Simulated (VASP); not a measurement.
# Si6O11 (a cell with a defect) in VASP: notebook, part 2 of 2

VASP 6.6.1.

### 4 Single point, PBE

INCAR reads:

```
ALGO = Normal
EDIFF = 1E-6
ENCUT = 520
GGA = PE
GGA_COMPAT = F
ISIF = 2
ISMEAR = 0
LASPH = T
LCHARG = T
LELF = T
LREAL = Auto
LVHAR = T
LWAVE = F
NBANDS = 113
NELECT = 176.0
NELM = 120
PREC = Accurate
SIGMA = 0.01
```

KPOINTS reads:

```
Automatic mesh
0
Gamma
  1 1 1
  0.25 0.25 0.25
```

POSCAR reads:

```
Si6O11
1.0
   -2.5104095100      4.3481568300      5.5092742100
    5.0208190300      0.0000000000      5.5092742100
    5.0208190300      8.6963136500      0.0000000000
Si O
12 22
Direct
    0.5546468924      0.8596367867      0.0084231533
    1.1324777955      0.3412653719      0.2134895592
   -0.0698040006      0.0098422439      0.2929166246
    0.4950428913      0.5133280184      0.0013666706
    0.0407159268      0.5578683083      0.4573453469
    0.5499927536      0.0914754218      0.2163024852
    0.4243192894      0.9032483382      0.5438796964
    0.9131967033      0.4158981345      0.7821778583
    0.0052039783      0.0162179979      0.7443619489
    0.3424876433      0.4921797901      0.6173234780
    0.1212540063      0.5959404622      0.9113031626
    0.6240771466      0.0684193627      0.6738715485
    0.0580260333      0.4215724392      0.3546314977
    0.6021909196      0.9769288763      0.0909636745
   -0.0313128161      0.7844786256      0.3613868509
    0.4016123564      0.3167555100      0.1441910535
    0.0986252786      0.1193889823      0.2560956415
    0.2540185227      0.5200410152      0.4841208761
    0.7521266127      1.1300382942      0.2206441566
    0.4703153330      0.6683389566      0.0956958454
    0.4254010494     -0.0088033024      0.3697073496
    1.0400890463      0.4703510345      0.0769099530
    0.1226204831      0.4909664602      0.7799943725
    0.6094343167      0.9625926162      0.5604911213
   -0.0213915274      0.8111437639      0.8762001554
    0.4848970054      0.2856217500      0.6650240416
    0.2232997126      0.0089327137      0.6401852511
    0.7233761721      0.4804513976      0.9127086335
    0.3485425325      0.5863327662      0.8969889863
    0.8526550367      1.0630303148      0.6458782342
    0.4369476538      0.6691172815      0.5936607310
    0.9618146645      0.1815549244      0.8306714126
    0.5460826720     -0.0594600082      0.8451458808
    0.8854362790      0.5178656214      0.6180204537
```

Potentials or basis: VASP PAW PBE potentials, release 64 (Si, O).

Started as:

```console
cat potpaw_PBE.64/Si/POTCAR potpaw_PBE.64/O/POTCAR > POTCAR
mpirun -np 1 vasp_std > vasp.out
```

Run time: 2.8 min. Hardware: 1 thread of Intel Xeon 8481C, shared host; peak memory 0.51 GiB.

It converged, with:

```yaml
Free_energy: -274.3122 eV
Largest_force: 0.096 eV/Å
```

Forces in eV/Å, atoms in the order of the input:
```
Si   0.010  0.034  0.035
Si  -0.015  0.037 -0.034
Si  -0.006  0.017  0.014
Si  -0.017  0.030 -0.007
Si  -0.011 -0.095 -0.007
Si  -0.016 -0.036  0.032
Si  -0.026 -0.015  0.002
Si   0.055  0.027  0.000
Si   0.007  0.012  0.015
Si  -0.022  0.035  0.010
Si   0.000 -0.012 -0.013
Si   0.025  0.003 -0.013
O    0.021  0.016  0.024
O    0.026  0.003 -0.007
O   -0.024  0.045 -0.027
O   -0.008 -0.005  0.002
O    0.010 -0.005  0.027
O    0.010  0.006 -0.005
O    0.011 -0.019 -0.019
O    0.009  0.017 -0.033
O    0.015  0.035 -0.016
O   -0.014 -0.019  0.013
O    0.003 -0.015 -0.004
O   -0.007 -0.011  0.003
O    0.014 -0.027  0.004
O   -0.019 -0.005 -0.013
O   -0.001  0.006 -0.011
O   -0.016  0.000  0.011
O    0.004 -0.013 -0.018
O   -0.001  0.014 -0.003
O    0.020 -0.014  0.007
O   -0.018  0.004 -0.016
O   -0.021 -0.053  0.041
O    0.001  0.003  0.008
```

Levels at points of the mesh, in eV from the Fermi level:
| k point | band 86 | band 87 | band 88 | band 89 | band 90 | band 91 |
| --- | --- | --- | --- | --- | --- | --- |
| (0.25, 0.25, 0.25) | -0.42 | -0.30 | -0.05 | 4.18 | 4.96 | 5.62 |

Caveat: the k points lie up to 0.92 Å⁻¹ apart, too coarse for converged energies, forces and pressures; the cell carries a net charge on a neutralising background, which shifts energy and pressure; the cell is charged against a uniform background, so pressure and absolute levels hang on convention.

### 5 Single point, PBE

INCAR reads:

```
  PREC = Accurate
  ENCUT = 520
  EDIFF = 1E-6
  ISMEAR = -1
  SIGMA = 0.01
  LREAL = Auto
  LASPH = T
  NELM = 120
  ALGO = Normal
  ISIF = 2
  LWAVE = F
  LCHARG = T
  GGA = PE
  LELF = T
  LVHAR = T
  NBANDS = 113
  NELECT = 176.0
  GGA_COMPAT = F
```

KPOINTS reads:

```
regular mesh
0
Gamma
  1 1 1
```

Edit POSCAR of step 4 so:

```diff
@@ -2,5 +2,5 @@
 1.0
-   -2.5104095100      4.3481568300      5.5092742100
-    5.0208190300      0.0000000000      5.5092742100
-    5.0208190300      8.6963136500      0.0000000000
+   -2.5104095144      4.3481568267      5.5092742089
+    5.0208190287      0.0000000000      5.5092742089
+    5.0208190287      8.6963136534      0.0000000000
 Si O
```

Started as:

```console
cat potpaw_PBE.64/Si/POTCAR potpaw_PBE.64/O/POTCAR > POTCAR
mpirun -np 1 vasp_gam > vasp.out
```

It took 3.1 min on 1 thread of Intel Xeon (Emerald Rapids), shared host; peak memory 0.49 GiB.

The run converged. Its results:

```
Free energy   : -274.0869 eV
Largest force : 0.133 eV/Å
```

Forces in eV/Å, atoms in the order of the input:
```
Si   0.013  0.043  0.027
Si  -0.047  0.075 -0.046
Si  -0.026  0.061  0.025
Si  -0.032  0.038  0.007
Si  -0.013 -0.132  0.004
Si  -0.024 -0.053  0.062
Si  -0.028  0.008  0.025
Si   0.052  0.031 -0.001
Si  -0.021 -0.035  0.029
Si  -0.005  0.056  0.027
Si   0.001 -0.052 -0.005
Si   0.008 -0.012  0.018
O   -0.005  0.030  0.041
O   -0.025  0.012  0.015
O    0.037  0.081 -0.040
O    0.042 -0.029 -0.052
O    0.030 -0.070  0.040
O    0.010  0.001  0.003
O    0.011 -0.060 -0.043
O    0.036 -0.028  0.005
O    0.008  0.115 -0.048
O   -0.016  0.012  0.013
O   -0.061 -0.002  0.050
O   -0.081 -0.033  0.002
O    0.007  0.015 -0.042
O   -0.009  0.025 -0.014
O    0.001  0.009 -0.063
O   -0.025 -0.004 -0.021
O    0.037 -0.027 -0.035
O    0.078  0.049 -0.042
O    0.052 -0.076 -0.008
O    0.022 -0.051  0.014
O   -0.016 -0.015  0.034
O   -0.013  0.017  0.018
```

Levels at points of the mesh, in eV from the Fermi level:
| k point | band 86 | band 87 | band 88 | band 89 | band 90 | band 91 |
| --- | --- | --- | --- | --- | --- | --- |
| (0.00, 0.00, 0.00) | -0.54 | -0.43 | -0.29 | 3.60 | 4.80 | 5.48 |

Caveat: the k points lie up to 0.92 Å⁻¹ apart, too coarse for converged energies, forces and pressures; the cell carries a net charge on a neutralising background, which shifts energy and pressure; the cell is charged against a uniform background, so pressure and absolute levels hang on convention.

### 6 Single point, PBE

INCAR reads:

```
SYSTEM = Si6O11
  ALGO = Normal
  EDIFF = 1E-6
  ENCUT = 520
  GGA = PE
  GGA_COMPAT = .False.
  ISIF = 2
  ISMEAR = -1
  LASPH = .True.
  LCHARG = .False.
  LREAL = Auto
  LWAVE = .False.
  NBANDS = 113
  NELECT = 178.0
  NELM = 120
  PREC = Accurate
  SIGMA = 0.01
```

KPOINTS reads:

```
k-points
0
Gamma
  1 1 1
  0 0 0
```

POSCAR reads:

```
Si6O11
1.0
   -2.5104095144      4.3481568267      5.5092742089
    5.0208190287      0.0000000000      5.5092742089
    5.0208190287      8.6963136534      0.0000000000
Si O
12 22
Direct
    0.4177871099      0.9417873359      0.0185199244
    0.8333348125      0.5048333164      0.3062529080
    0.0254022471     -0.0628359317      0.2280036964
    0.4949949712      0.5062326401      0.0118792768
    0.1037579714      0.5614855120      0.4619083313
    0.5795578962      0.0908254375      0.2021289312
    0.4167257975      0.9207361080      0.5322790824
    0.9006434495      0.4234095412      0.7971591261
    0.0057434004     -0.0108322582      0.7670861225
    0.5177519070      0.4884427739      0.4941402214
    0.0771874675      0.5707650794      0.9728997697
    0.6165674344      0.0611145309      0.6900028066
    0.0159701092      0.4792199325      0.3682678217
    0.5548258936      0.9960971056      0.0879757392
    0.0841102637      0.7980621251      0.3722787202
    0.5709828678      0.3223201804      0.1417842272
    0.1813128786      0.0344202784      0.0972901777
    0.3378039846      0.4674580530      0.4466274437
    0.8071505687      0.9790907062      0.2244514424
    0.4424465562      0.7062464162      0.0652773228
    0.4288165891      0.0375861140      0.3603804349
    0.9039767210      0.5355128267      0.1338239785
    0.0375215047      0.4593211735      0.8777676498
    0.5828069744      0.9604037327      0.5827786104
    0.0479861581      0.8063588987      0.9084001246
    0.6010044013      0.2963450048      0.6092460259
    0.1991008224     -0.0092423591      0.6294167067
    0.6680757220      0.5153981248      0.8604757574
    0.2948586655      0.4747502714      0.9991520652
    0.8335247859      0.9620608417      0.7149102419
    0.4691614523      0.6850512088      0.5441284428
    0.9395018137      0.1899773139      0.8185241005
    0.4492677816      0.0398837140      0.8455422069
    0.9671396283      0.5376466823      0.6242507433
```

Potentials or basis: VASP PAW PBE potentials, release 64 (Si, O).

Started as:

```console
cat potpaw_PBE.64/Si/POTCAR potpaw_PBE.64/O/POTCAR > POTCAR
mpirun -np 1 vasp_gam > vasp.out
```

Run time: 3.1 min. Hardware: 1 thread of Intel Xeon 8481C, shared host; peak memory 0.49 GiB.

It converged, with:

| Item | Value |
| --- | --- |
| Free energy | -268.7705 eV |
| Largest force | 0.227 eV/Å |

Forces on the atoms (eV/Å):
```
Si   0.038  0.037 -0.004
Si  -0.021 -0.070  0.017
Si   0.030 -0.049 -0.026
Si   0.027 -0.017 -0.003
Si   0.098 -0.041 -0.012
Si  -0.079  0.003  0.026
Si  -0.014  0.032 -0.022
Si   0.000  0.023  0.010
Si   0.014 -0.006  0.008
Si   0.080  0.156  0.018
Si  -0.029  0.011 -0.056
Si  -0.034 -0.016  0.032
O    0.030  0.139 -0.050
O    0.007  0.004  0.011
O   -0.027  0.042 -0.021
O   -0.004  0.040  0.007
O   -0.091 -0.020  0.001
O   -0.153 -0.161  0.049
O    0.069  0.006 -0.006
O    0.006 -0.096 -0.025
O    0.014  0.047 -0.015
O   -0.013 -0.039  0.030
O   -0.027 -0.012  0.008
O   -0.024 -0.012 -0.005
O    0.003  0.016  0.030
O   -0.024  0.059  0.009
O   -0.024  0.004 -0.018
O   -0.022  0.004 -0.016
O    0.063  0.018  0.027
O    0.086  0.031  0.000
O    0.023 -0.093  0.024
O   -0.019 -0.072  0.000
O    0.004  0.017  0.004
O    0.012  0.011 -0.032
```

Levels at points of the mesh, in eV from the Fermi level:
```
           k point  band 85  band 86  band 87  band 88  band 89  band 90  band 91  band 92  band 93  band 94
(0.00, 0.00, 0.00)    -0.60    -0.52    -0.43    -0.42    -0.26     3.54     3.93     4.99     5.29     6.07
```

Caveat: the k points lie up to 0.92 Å⁻¹ apart, too coarse for converged energies, forces and pressures; the cell carries a net charge on a neutralising background, which shifts energy and pressure; the cell is charged against a uniform background, so pressure and absolute levels hang on convention.
